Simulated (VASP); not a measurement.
LiSi16 (a cell with a defect): relaxation of the atoms with PBEsol

The system is LiSi16 (a cell with a defect).

```
Si Li
1.0
     0.00000    5.43000    5.43000
     5.43000    0.00000    5.43000
     5.43000    5.43000    0.00000
Si Li
16 1
Direct
  0.00000 0.00000 0.00000
  0.12500 0.12500 0.12500
  0.00000 0.00000 0.50000
  0.12500 0.12500 0.62500
  0.00000 0.50000 0.00000
  0.12500 0.62500 0.12500
  0.00000 0.50000 0.50000
  0.12500 0.62500 0.62500
  0.50000 0.00000 0.00000
  0.62500 0.12500 0.12500
  0.50000 0.00000 0.50000
  0.62500 0.12500 0.62500
  0.50000 0.50000 0.00000
  0.62500 0.62500 0.12500
  0.50000 0.50000 0.50000
  0.62500 0.62500 0.62500
  0.36620 0.37747 0.38555
```

```
Program                : VASP 6.6.1
Task                   : relaxation of the atoms
Functional             : PBEsol
Potentials or basis    : VASP PAW PBE potentials, release 64 (Si, Li_sv)
Cutoff                 : 520 eV
k mesh                 : 2 × 2 × 2
Occupations            : fermi-dirac, width 0.05 eV
Spin                   : collinear spin
Starting moments       : [0.0, 0.0, 0.0, 0.0, 0.0, 0.0, 0.0, 0.0, 0.0, 0.0, 0.0, 0.0, 0.0, 0.0, 0.0, 0.0, 1.0] μB
Dipole correction      : no
Further INCAR settings : LREAL = Auto; ALGO = Normal; EDIFF = 1e-07; IBRION = 2; EDIFFG = -0.08; NSW = 45
```

```
Energy gained by relaxing                             : 8.4 meV/atom
Ionic steps                                           : 7
Largest force after relaxing                          : 0.057 eV/Å
Net moment                                            : 0.00 μB per cell
Valence electrons inside the program's atomic spheres : Si 1.70, 1.68, 1.71, 1.69 (each value once); Li 2.13
```

Forces in eV/Å, atoms in the order of the input:
```
Si  -0.027 -0.022 -0.016
Si  -0.008  0.001  0.004
Si   0.025  0.034 -0.031
Si   0.010 -0.011  0.014
Si   0.019 -0.029  0.032
Si   0.017  0.016 -0.017
Si   0.005  0.008 -0.001
Si  -0.008 -0.005 -0.004
Si  -0.022  0.014  0.018
Si   0.023  0.007 -0.006
Si  -0.013  0.026 -0.028
Si   0.005 -0.017  0.006
Si  -0.025 -0.031  0.029
Si   0.012  0.012 -0.020
Si   0.019  0.012  0.004
Si   0.018 -0.002 -0.008
Li  -0.049 -0.012  0.026
```

Step by step:
| step | energy change (eV) | largest force (eV/Å) | pressure (GPa) |
| --- | --- | --- | --- |
| 1 | 0.0000 | 1.1850 | 2.01 |
| 2 | -0.1345 | 0.1777 | 1.87 |
| 3 | -0.1372 | 0.1809 | 1.87 |
| 4 | -0.1409 | 0.1458 | 1.87 |
| 5 | -0.1410 | 0.1449 | 1.87 |
| 6 | -0.1426 | 0.0917 | 1.87 |
| 7 | -0.1430 | 0.0570 | 1.87 |

Final structure:
```
Si Li
1.0
     0.00000    5.43000    5.43000
     5.43000    0.00000    5.43000
     5.43000    5.43000    0.00000
Si Li
16 1
Cartesian
  0.0135 0.0129 0.0121
  1.3571 1.3573 1.3577
  2.7019 2.7007 0.0139
  4.0744 4.0710 1.3378
  2.7029 0.0136 2.7011
  4.0753 1.3387 4.0699
  5.4661 8.1091 8.1092
  6.8080 4.0719 4.0717
  0.0130 2.7030 2.7024
  1.3393 4.0735 4.0714
  8.1176 5.4575 8.1171
  4.0738 6.8068 4.0733
  8.1232 8.1227 5.4520
  4.0747 4.0743 6.8060
  5.4629 5.4621 5.4623
  6.7989 6.7890 6.7820
  4.1008 4.0780 4.0582
```

Levels at points of the mesh, in eV from the Fermi level:
Spin up:
| k point | band 29 | band 30 | band 31 | band 32 | band 33 | band 34 | band 35 | band 36 | band 37 | band 38 |
| --- | --- | --- | --- | --- | --- | --- | --- | --- | --- | --- |
| (0.00, 0.00, 0.00) | -1.71 | -1.70 | -0.58 | -0.58 | -0.58 | -0.10 | -0.10 | -0.09 | -0.04 | -0.04 |
| (0.50, 0.00, 0.00) | -2.71 | -1.40 | -1.40 | -1.32 | -1.32 | 0.50 | 0.68 | 0.69 | 0.86 | 0.86 |
| (0.00, 0.50, 0.00) | -2.71 | -1.40 | -1.39 | -1.33 | -1.32 | 0.51 | 0.68 | 0.69 | 0.86 | 0.86 |
| (0.00, 0.00, 0.50) | -2.71 | -1.39 | -1.39 | -1.33 | -1.33 | 0.52 | 0.68 | 0.68 | 0.86 | 0.86 |
| (0.50, 0.50, 0.50) | -2.71 | -1.40 | -1.39 | -1.32 | -1.32 | 0.50 | 0.68 | 0.69 | 0.86 | 0.86 |
| (0.50, 0.50, 0.00) | -2.51 | -1.98 | -1.98 | -1.89 | -1.86 | 0.37 | 0.43 | 1.50 | 1.63 | 1.63 |
| (0.00, 0.50, 0.50) | -2.51 | -1.98 | -1.97 | -1.89 | -1.86 | 0.37 | 0.43 | 1.50 | 1.63 | 1.64 |
| (0.50, 0.00, 0.50) | -2.51 | -1.98 | -1.98 | -1.89 | -1.86 | 0.37 | 0.43 | 1.50 | 1.63 | 1.63 |
Spin down:
| k point | band 30 | band 31 | band 32 | band 33 | band 34 | band 35 | band 36 | band 37 |
| --- | --- | --- | --- | --- | --- | --- | --- | --- |
| (0.00, 0.00, 0.00) | -1.70 | -0.58 | -0.58 | -0.58 | -0.10 | -0.10 | -0.09 | -0.04 |
| (0.50, 0.00, 0.00) | -1.40 | -1.40 | -1.32 | -1.32 | 0.50 | 0.68 | 0.69 | 0.86 |
| (0.00, 0.50, 0.00) | -1.40 | -1.39 | -1.33 | -1.32 | 0.51 | 0.68 | 0.69 | 0.86 |
| (0.00, 0.00, 0.50) | -1.39 | -1.39 | -1.33 | -1.33 | 0.52 | 0.68 | 0.68 | 0.86 |
| (0.50, 0.50, 0.50) | -1.40 | -1.39 | -1.32 | -1.32 | 0.50 | 0.68 | 0.69 | 0.86 |
| (0.50, 0.50, 0.00) | -1.98 | -1.98 | -1.89 | -1.86 | 0.37 | 0.43 | 1.50 | 1.63 |
| (0.00, 0.50, 0.50) | -1.98 | -1.97 | -1.89 | -1.86 | 0.37 | 0.43 | 1.50 | 1.63 |
| (0.50, 0.00, 0.50) | -1.98 | -1.98 | -1.89 | -1.86 | 0.37 | 0.43 | 1.50 | 1.63 |

Wall time 5.6 min on 4 MPI ranks on Intel(R) Xeon(R) 6975P-C (Granite Rapids), with other jobs on the host, peak memory 0.46 GiB a rank.

Caveat: the k points lie up to 0.50 Å⁻¹ apart; the cutoff is under 1.25 times the usual one of these potentials, so pressure, stress and relaxed cells hold a basis-set (Pulay) error; the PAW data sets were made with another functional, which shifts forces and pressure a little; the relaxation stopped at a loose force limit of 0.08 eV/Å, so its end isn't a converged minimum.
